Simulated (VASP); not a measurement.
Wanted: the native input for a VASP 6.6.1 run.

```yaml
Task: single point
Functional: RPBE
Dispersion: D3(BJ)
Potentials_or_basis: VASP PAW PBE potentials, release 64 (Cs_sv, I)
Cutoff: 500 eV
k_mesh: 6 × 6 × 6
Occupations: fermi-dirac, width 0.05 eV
Spin: no spin polarisation
Dipole_correction: no
Further_INCAR_settings: ALGO = Normal; EDIFF = 1e-06; NBANDS = 15
```

The structure of CsI lies in POSCAR:

```
CsI
1.0
    4.4734758827      0.0000000000      0.0000000000
    0.0000000000      4.4734758827      0.0000000000
    0.0000000000      0.0000000000      4.4734758827
Cs I
1 1
Direct
    0.0000000000      0.0000000000      0.0000000000
    0.5000000000      0.5000000000      0.5000000000
```

These files were run (other wordings do the same):

INCAR

```
SYSTEM = CsI
PREC     = Accurate       ! precision mode
ENCUT    = 500            ! plane-wave cutoff, eV
EDIFF    = 1E-6           ! SCF threshold, eV
ISMEAR   = -1             ! smearing method
SIGMA    = 0.05           ! smearing width, eV
LREAL    = .False.        ! projectors in reciprocal space
LASPH    = .True.         ! aspherical terms in the spheres
NELM     = 120            ! most SCF steps
ALGO     = Normal         ! electronic algorithm
ISIF     = 2              ! what is computed and relaxed
LWAVE    = .False.        ! write WAVECAR
LCHARG   = .True.         ! write CHGCAR
GGA      = RP             ! functional
IVDW     = 12             ! dispersion correction
LELF     = .True.         ! ELF
LVHAR    = .True.       
NBANDS   = 15             ! bands
GGA_COMPAT= .False.
```

KPOINTS

```
regular mesh
0
Gamma
  6 6 6
  0 0 0
```

Potentials or basis: VASP PAW PBE potentials, release 64 (Cs_sv, I).

Launch:

```console
$ cat potpaw_PBE.64/Cs_sv/POTCAR potpaw_PBE.64/I/POTCAR > POTCAR
$ mpirun -np 1 vasp_std > vasp.out
```

Results of the run:

```
Pressure                   : -6.3 GPa
Band gap on the k mesh     : 4.26 eV, indirect (least direct gap 4.34 eV)
Dispersion energy per atom : -1.407 eV
```

Caveat: the PAW data sets were made with another functional, which shifts forces and pressure a little; spin-orbit coupling is left out, which moves the levels of the heavy elements.

It took 11 s on 1 thread of Intel(R) Xeon(R) 6975P-C (Granite Rapids) (shared host), peak memory 0.21 GiB.
